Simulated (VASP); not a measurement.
# Be3Te4 (I-43m) in VASP: single point with PBE

Aim: the single point of Be3Te4 with PBE.

All numbers are computed with VASP 6.6.1; they aren't measurements. Logs are shortened: lines on timing, memory, paths and dates and some standing lists are left out, and cuts for length are marked.

## (1) The cell of the first run

Symmetry: I-43m, No. 217, cubic system. Conventional cell: a = 6.566 Å, b = 6.566 Å, c = 6.566 Å, α = 90.00°, β = 90.00°, γ = 90.00°. Within 3.6 Å of Be (site symmetry -42m) lie 8 Te at 2.70 to 3.12 Å and 4 Be at 3.28 Å. Te (site symmetry 3m) has 6 Be at 2.70 to 3.12 Å and 9 Te at 3.45 to 3.59 Å within 3.6 Å.

The cell was generated, and may not be a known phase.

## (2) Single point, PBE

Contents of INCAR:

```
ALGO = Normal ; EDIFF = 1E-6
ENCUT = 600 ; GGA = PE
GGA_COMPAT = F ; ISIF = 2
ISMEAR = 0 ; LASPH = T
LCHARG = F ; LREAL = F
LWAVE = F ; NBANDS = 24
NELM = 120 ; PREC = Accurate
SIGMA = 0.2
```

Contents of KPOINTS:

```
k-points
0
Gamma
  4 4 4
```

Contents of POSCAR:

```
Be3Te4
1.0
   -3.2828128565      3.2828128565      3.2828128565
    3.2828128565     -3.2828128565      3.2828128565
    3.2828128565      3.2828128565     -3.2828128565
Be Te
3 4
Direct
    0.0000000000      0.5000000000      0.5000000000
    0.5000000000      0.0000000000      0.5000000000
    0.5000000000      0.5000000000      0.0000000000
    0.6137361141      0.6137361141      0.6137361141
    0.0000000000      0.0000000000      0.3862638859
    0.0000000000      0.3862638859      0.0000000000
    0.3862638859      0.0000000000      0.0000000000
```

Potentials or basis: VASP PAW PBE potentials, release 64 (Be, Te).

Started as:

```bash
> cat potpaw_PBE.64/Be/POTCAR potpaw_PBE.64/Te/POTCAR > POTCAR
> mpirun -np 1 vasp_std > vasp.out
```

OUTCAR:

```text
EDIFF = 1E-6
   ENCUT = 600
   GGA = PE
   ISIF = 2
   ISMEAR = 0
   LASPH = T
   LREAL = F
   NELM = 120
   PREC = Accurate

 ion  position               nearest neighbor table
   1  0.000  0.500  0.500-   4 2.70   7 2.70   6 2.70   5 2.70
   2  0.500  0.000  0.500-   4 2.70   6 2.70   7 2.70   5 2.70
   3  0.500  0.500  0.000-   4 2.70   5 2.70   7 2.70   6 2.70
   4  0.614  0.614  0.614-   1 2.70   2 2.70   3 2.70   5 3.45   6 3.45   7 3.45   7 3.45   6 3.45
                             5 3.45   7 3.59   6 3.59   5 3.59
   5  0.000  0.000  0.386-   1 2.70   2 2.70   3 2.70   4 3.45   6 3.45   7 3.45   6 3.45   7 3.45
                             4 3.45   6 3.59   7 3.59   4 3.59
   6  0.000  0.386  0.000-   1 2.70   3 2.70   2 2.70   4 3.45   5 3.45   4 3.45   5 3.45   7 3.45
                             7 3.45   4 3.59   7 3.59   5 3.59
   7  0.386  0.000  0.000-   2 2.70   3 2.70   1 2.70   5 3.45   6 3.45   4 3.45   5 3.45   6 3.45
                             4 3.45   6 3.59   5 3.59   4 3.59

  LATTYP: Found a body centered cubic cell.
 ALAT       =     6.5656257130

  Lattice vectors:

 A1 = (  -3.2828128565,   3.2828128565,   3.2828128565)
 A2 = (   3.2828128565,  -3.2828128565,   3.2828128565)
 A3 = (   3.2828128565,   3.2828128565,  -3.2828128565)

Analysis of symmetry for initial positions (statically):
=====================================================================
 Subroutine PRICEL returns:
 Original cell was already a primitive cell.

 Routine SETGRP: Setting up the symmetry group for a
 body centered cubic supercell.

 Subroutine GETGRP returns: Found 24 space group operations
 (whereof 24 operations were pure point group operations)
 out of a pool of 48 trial point group operations.

The static configuration has the point symmetry T_d .

Analysis of symmetry for dynamics (positions and initial velocities):
=====================================================================
 Subroutine PRICEL returns:
 Original cell was already a primitive cell.

 Routine SETGRP: Setting up the symmetry group for a
 body centered cubic supercell.

 Subroutine GETGRP returns: Found 24 space group operations
 (whereof 24 operations were pure point group operations)
 out of a pool of 48 trial point group operations.

The dynamic configuration has the point symmetry T_d .

 Subroutine INISYM returns: Found 24 space group operations
 (whereof 24 operations are pure point group operations),
 and found     1 'primitive' translations

----------------------------------------------------------------------------------------

                                     Primitive cell

  volume of cell :     141.5137

  direct lattice vectors                    reciprocal lattice vectors
    -3.282812857  3.282812857  3.282812857     0.000000000  0.152308408  0.152308408
     3.282812857 -3.282812857  3.282812857     0.152308408  0.000000000  0.152308408
     3.282812857  3.282812857 -3.282812857     0.152308408  0.152308408  0.000000000

  length of vectors
     5.685998659  5.685998659  5.685998659     0.215396616  0.215396616  0.215396616

  position of ions in fractional coordinates (direct lattice)
     0.000000000  0.500000000  0.500000000
     0.500000000  0.000000000  0.500000000
     0.500000000  0.500000000  0.000000000
     0.613736114  0.613736114  0.613736114
     0.000000000  0.000000000  0.386263886
     0.000000000  0.386263886  0.000000000
     0.386263886  0.000000000  0.000000000

  ion indices of the primitive-cell ions
   primitive index   ion index
                 1           1
                 2           2
                 3           3
                 4           4
                 5           5
                 6           6
                 7           7

----------------------------------------------------------------------------------------

 KPOINTS: k-points

Automatic generation of k-mesh.
 Grid dimensions read from file:
 generate k-points for:    4    4    4

 Generating k-lattice:

  Cartesian coordinates                     Fractional coordinates (reciprocal lattice)
     0.000000000  0.038077102  0.038077102     0.250000000  0.000000000  0.000000000
     0.038077102  0.000000000  0.038077102     0.000000000  0.250000000  0.000000000
     0.038077102  0.038077102  0.000000000     0.000000000  0.000000000  0.250000000

  Length of vectors
     0.053849154  0.053849154  0.053849154

  Shift w.r.t. Gamma in fractional coordinates (k-lattice)
     0.000000000  0.000000000  0.000000000

 Subroutine IBZKPT returns following result:
 ===========================================

 Found      8 irreducible k-points:

 Following reciprocal coordinates:
            Coordinates               Weight
  0.000000  0.000000  0.000000      1.000000
  0.250000  0.000000  0.000000     12.000000
  0.500000  0.000000  0.000000      6.000000
  0.250000  0.250000  0.000000     24.000000
  0.250000  0.250000  0.250000      2.000000
 -0.250000  0.250000  0.250000      6.000000
  0.500000  0.500000  0.250000     12.000000
  0.500000  0.500000  0.500000      1.000000
   k-points           NKPTS =      8   k-points in BZ     NKDIM =      8   number of bands    NBANDS=     24
   number of dos      NEDOS =    301   number of ions     NIONS =      7
   total plane-waves  NPLWV = 110592
   dimension x,y,z NGX =    48 NGY =   48 NGZ =   48
   dimension x,y,z NGXF=    96 NGYF=   96 NGZF=   96
   ions per type =               3   4
   NGX,Y,Z   is equivalent  to a cutoff of  14.03, 14.03, 14.03 a.u.
   NGXF,Y,Z  is equivalent  to a cutoff of  28.07, 28.07, 28.07 a.u.
 SYSTEM =  unknown system
   PREC   = accura    normal or accurate (medium, high low for compatibility)
   ISTART =      0    job   : 0-new  1-cont  2-samecut
   ICHARG =      2    charge: 1-file 2-atom 10-const
   ISPIN  =      1    spin polarized calculation?
   LNONCOLLINEAR =      F non collinear calculations
   LSORBIT =      F    spin-orbit coupling
   LASPH  =      T    aspherical Exc in radial PAW
   ENCUT  =  600.0 eV  44.10 Ry    6.64 a.u.  11.36 11.36 11.36*2*pi/ulx,y,z
   NELM   =    120;   NELMIN=  2; NELMDL= -5     # of ELM steps
   EDIFF  = 0.1E-05   stopping-criterion for ELM
   LREAL  =      F    real-space projection
   EDIFFG = 0.1E-04   stopping-criterion for IOM
   NSW    =      0    number of steps for IOM
   IBRION =     -1    ionic relax: 0-MD 1-quasi-New 2-CG
   NFREE  =      0    steps in history (QN), initial steepest desc. (CG)
   ISIF   =      2    stress and relaxation
   ISYM   =      2    0-nonsym 1-usesym 2-fastsym
   POTIM  = 0.5000    time-step for ionic-motion
   TEBEG  =    0.0;   TEEND  =   0.0 temperature during run
   PSTRESS=    0.0 pullay stress
   NELECT =      30.0000    total number of electrons
   NUPDOWN=      -1.0000    fix difference up-down
   EMIN   =  10.00;   EMAX   =-10.00  energy-range for DOS
   EFERMI =   0.00;   METHOD = LEGACY
   ISMEAR =     0;   SIGMA  =   0.20  broadening in eV -4-tet -1-fermi 0-gaus
   EFERMI_NEDOS =   21; number of points for ismear=-14 and -15
   IALGO  =     38    algorithm
   IMIX   =      4    mixing-type and parameters
     AMIX     =   0.40;   BMIX     =  1.00
     AMIX_MAG =   1.60;   BMIX_MAG =  1.00
  volume/ion in A,a.u.               =      20.22       136.43
  Fermi-wavevector in a.u.,A,eV,Ry     =   0.976148  1.844653 12.964522  0.952865
  Thomas-Fermi vector in A             =   2.106744
   LORBIT       =      0    0 simple, 1 ext, 2 COOP (PROOUT), +10 PAW based schemes
   GGA     = PE    functional components
   LHFCALC =     F    Hartree Fock is set to
   AEXX    =    0.0000 exact exchange contribution
   IVDW    =     0    specifies the selected vdW correction
   LEPSILON=     F    determine dielectric tensor
   LRPA    =     F    only Hartree local field effects (RPA)
 non-spin polarized calculation
 Gauss-broadening in eV      SIGMA  =   0.20
  energy-cutoff  :      600.00
  volume of cell :      141.51
 maximum number of plane-waves:      4745
 NGX is ok and might be reduce to    48

 number of electron      30.0000001 magnetization

 Free energy of the ion-electron system (eV)
  ---------------------------------------------------
  ext. energy  EPLUGINS =         0.00000000
  ---------------------------------------------------
  free energy    TOTEN  =       -20.40447360 eV

  energy without entropy =      -20.31824381  energy(sigma->0) =      -20.36135870

 E-fermi :   7.7928     XC(G=0): -10.1226

 val. band max:        7.7668181269   @ k =   0.5000   0.0000   0.0000
 cond. band min:       7.7936917920   @ k =   0.2500   0.2500   0.0000
 fundamental gap:      0.0268736652
 Fermi energy:         7.7927527366

 k-point     1 :       0.0000    0.0000    0.0000
  band No.  band energies     occupation
      1      -6.0085      2.00000
      2      -2.6500      2.00000
      3      -2.6500      2.00000
      4      -2.6500      2.00000
      5       2.6185      2.00000
      6       2.6185      2.00000
[... 16 lines left out ...]
     23      14.2003      0.00000
     24      14.2004      0.00000

 k-point     2 :       0.2500    0.0000    0.0000
  band No.  band energies     occupation
      1      -5.6525      2.00000
      2      -3.3013      2.00000
      3      -2.9162      2.00000
      4      -2.7859      2.00000
      5       1.9657      2.00000
      6       2.0595      2.00000
[... 16 lines left out ...]
     23      12.7833      0.00000
     24      13.1496      0.00000

 k-point     3 :       0.5000    0.0000    0.0000
  band No.  band energies     occupation
      1      -4.7849      2.00000
      2      -4.4792      2.00000
      3      -3.1195      2.00000
      4      -2.9092      2.00000
      5       1.6755      2.00000
      6       1.8109      2.00000
[... 16 lines left out ...]
     23      12.2459      0.00000
     24      12.3941      0.00000
[... 82 lines left out ...]
 k-point     7 :       0.5000    0.5000    0.2500
  band No.  band energies     occupation
      1      -4.5164      2.00000
      2      -4.3111      2.00000
      3      -3.7977      2.00000
      4      -2.5691      2.00000
      5       0.9440      2.00000
      6       1.3729      2.00000
[... 16 lines left out ...]
     23      11.4384      0.00000
     24      11.5867      0.00000

 k-point     8 :       0.5000    0.5000    0.5000
  band No.  band energies     occupation
      1      -4.1132      2.00000
      2      -4.1132      2.00000
      3      -4.1132      2.00000
      4      -2.8310      2.00000
      5       0.4473      2.00000
      6       0.4473      2.00000
[... 16 lines left out ...]
     23      11.7705      0.00000
     24      12.5443      0.00000

------------------------ aborting loop because EDIFF is reached ----------------------------------------

  FORCE on cell =-STRESS in cart. coord.  units (eV):
  Direction    XX          YY          ZZ          XY          YZ          ZX
  --------------------------------------------------------------------------------------
  -------------------------------------------------------------------------------------
  Total        0.5342755      0.5342755      0.5342755      0.0000000      0.0000000     -0.0000000
  in kB        6.0489146      6.0489146      6.0489146      0.0000000      0.0000000     -0.0000000
  external PRESSURE =       6.0489146 kB  Pullay stress =       0.0000000 kB

 VOLUME and BASIS-vectors are now :
 -----------------------------------------------------------------------------
  energy-cutoff  :      600.00
  volume of cell :      141.51
      direct lattice vectors                 reciprocal lattice vectors
    -3.282812857  3.282812857  3.282812857     0.000000000  0.152308408  0.152308408
     3.282812857 -3.282812857  3.282812857     0.152308408  0.000000000  0.152308408
     3.282812857  3.282812857 -3.282812857     0.152308408  0.152308408  0.000000000

 POSITION                                       TOTAL-FORCE (eV/Angst)
 -----------------------------------------------------------------------------------
      3.28281      0.00000      0.00000         0.000000     -0.000000     -0.000000
      0.00000      3.28281      0.00000         0.000000     -0.000000     -0.000000
      0.00000      0.00000      3.28281         0.000000     -0.000000     -0.000000
      2.01478      2.01478      2.01478         0.049420      0.049420      0.049420
      1.26803      1.26803     -1.26803        -0.049420     -0.049420      0.049420
      1.26803     -1.26803      1.26803        -0.049420      0.049420     -0.049420
     -1.26803      1.26803      1.26803         0.049420     -0.049420     -0.049420
 -----------------------------------------------------------------------------------
    total drift:                               -0.000001     -0.000001     -0.000001

  FREE ENERGIE OF THE ION-ELECTRON SYSTEM (eV)
  ---------------------------------------------------
  free  energy   TOTEN  =       -20.4044735999 eV

  energy  without entropy=      -20.3182438092  energy(sigma->0) =      -20.36135870
```

It took 49 s on 1 thread of Intel Xeon 8481C, shared host; peak memory 0.31 GiB.

What came out:

```
Free energy            : -20.4045 eV
Pressure               : 0.6 GPa
Largest force          : 0.086 eV/Å
Band gap on the k mesh : zero (bands 15 and 16 overlap by 2.20 eV)
```

Forces on the atoms (eV/Å):
```
Be   0.000  0.000  0.000
Be   0.000  0.000  0.000
Be   0.000  0.000  0.000
Te   0.049  0.049  0.049
Te  -0.049 -0.049  0.049
Te  -0.049  0.049 -0.049
Te   0.049 -0.049 -0.049
```

Levels at points of the mesh, in eV from the Fermi level:
```csv
k point,band 11,band 12,band 13,band 14,band 15,band 16,band 17,band 18
"(0.00, 0.00, 0.00)",-3.12,-3.03,-3.03,0.12,0.12,0.12,1.17,1.93
"(0.50, 0.00, 0.00)",-2.19,-1.74,-1.00,-0.77,-0.30,-0.03,1.01,1.31
"(0.50, 0.50, 0.50)",-1.35,-1.35,-1.35,0.82,0.82,0.82,1.34,2.74
```

Caveat: spin-orbit coupling is left out, which moves the levels of the heavy elements.

The gap in the log of VASP goes by the Fermi energy; the results here count the filled bands.